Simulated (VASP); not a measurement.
A run of VASP 6.6.1 is set up as follows.

The input INCAR:

```
SYSTEM = TiO2
ALGO = Normal ; EDIFF = 1E-6
ENCUT = 520 ; GGA = PE
ISIF = 2 ; ISMEAR = 0
LASPH = .TRUE. ; LCHARG = .TRUE.
LELF = .TRUE. ; LREAL = Auto
LUSENCCL = .FALSE. ; LVHAR = .TRUE.
LWAVE = .FALSE. ; NBANDS = 222
NELM = 80 ; PREC = Accurate
SIGMA = 0.05
```

Contents of KPOINTS:

```
k-points
0
G
  2 2 2
  0 0 0
```

Contents of POSCAR:

```
TiO2
1.0
    0.0000000000      0.0000000000      6.5748040000
    5.9463200000     -6.5747380000      0.0000000000
    5.9463200000      6.5747380000      0.0000000000
Ti O
16 32
Direct
    0.7547550000      0.6250000000      0.3750000000
    0.2547550000      0.6250000000      0.8750000000
    0.2547550000      0.1250000000      0.3750000000
    0.7547550000      0.1250000000      0.8750000000
    0.2452450000      0.8750000000      0.1250000000
    0.7452450000      0.8750000000      0.6250000000
    0.7452450000      0.3750000000      0.1250000000
    0.2452450000      0.3750000000      0.6250000000
    0.7500000000      0.0000000000      0.2500000000
    0.2500000000      0.0000000000      0.7500000000
    0.2500000000      0.5000000000      0.2500000000
    0.7500000000      0.5000000000      0.7500000000
    0.2500000000      0.2500000000      0.0000000000
    0.7500000000      0.2500000000      0.5000000000
    0.7500000000      0.7500000000      0.0000000000
    0.2500000000      0.7500000000      0.5000000000
    0.0549180000      0.9999260000      0.2499260000
    0.5549180000      0.9999260000      0.7499260000
    0.5549180000      0.4999260000      0.2499260000
    0.0549180000      0.4999260000      0.7499260000
    0.7503840000      0.0274500000      0.4725500000
    0.2503840000      0.0274500000      0.9725500000
    0.2503840000      0.5274500000      0.4725500000
    0.7503840000      0.5274500000      0.9725500000
    0.0549190000      0.7500740000      0.0000740000
    0.5549190000      0.7500740000      0.5000740000
    0.5549200000      0.2500740000      0.0000740000
    0.0549200000      0.2500740000      0.5000740000
    0.7503830000      0.2225500000      0.2774500000
    0.2503830000      0.2225500000      0.7774500000
    0.2503820000      0.7225500000      0.2774500000
    0.7503820000      0.7225500000      0.7774500000
    0.2496170000      0.2774500000      0.2225500000
    0.7496170000      0.2774500000      0.7225500000
    0.7496180000      0.7774500000      0.2225500000
    0.2496180000      0.7774500000      0.7225500000
    0.2496160000      0.4725500000      0.0274500000
    0.7496160000      0.4725500000      0.5274500000
    0.7496160000      0.9725500000      0.0274500000
    0.2496160000      0.9725500000      0.5274500000
    0.9450800000      0.7499260000      0.4999260000
    0.4450800000      0.7499260000      0.9999260000
    0.4450810000      0.2499260000      0.4999260000
    0.9450810000      0.2499260000      0.9999260000
    0.9450810000      0.5000740000      0.2500740000
    0.4450810000      0.5000740000      0.7500740000
    0.4450820000      0.0000750000      0.2500740000
    0.9450820000      0.0000750000      0.7500740000
```

Potentials or basis: VASP PAW PBE potentials, release 64 (Ti_sv, O).

The run is started by

```sh
$ cat potpaw_PBE.64/Ti_sv/POTCAR potpaw_PBE.64/O/POTCAR > POTCAR
$ mpirun -np 1 vasp_std > vasp.out
```

Q: Estimate the band gap on the k mesh.

A: 1.80 eV.

Q: What does it give for the largest force?

A: 0.038 eV/Å.

Q: Estimate the pressure.

A: -0.6 GPa.

Stress tensor (GPa, compression positive):
```
-1.04  0.00  0.00
 0.00 -0.55  0.00
 0.00  0.00 -0.25
```

Caveat: the k points lie up to 0.48 Å⁻¹ apart. A k mesh can miss the band edges.

The PBE single point behind this (48 atoms in its input) took 6.2 min of wall time on one NVIDIA H100 GPU, with one MPI rank of AMD EPYC 7R13 (Zen 3). The host and GPU were shared with other jobs, which can slow a run.
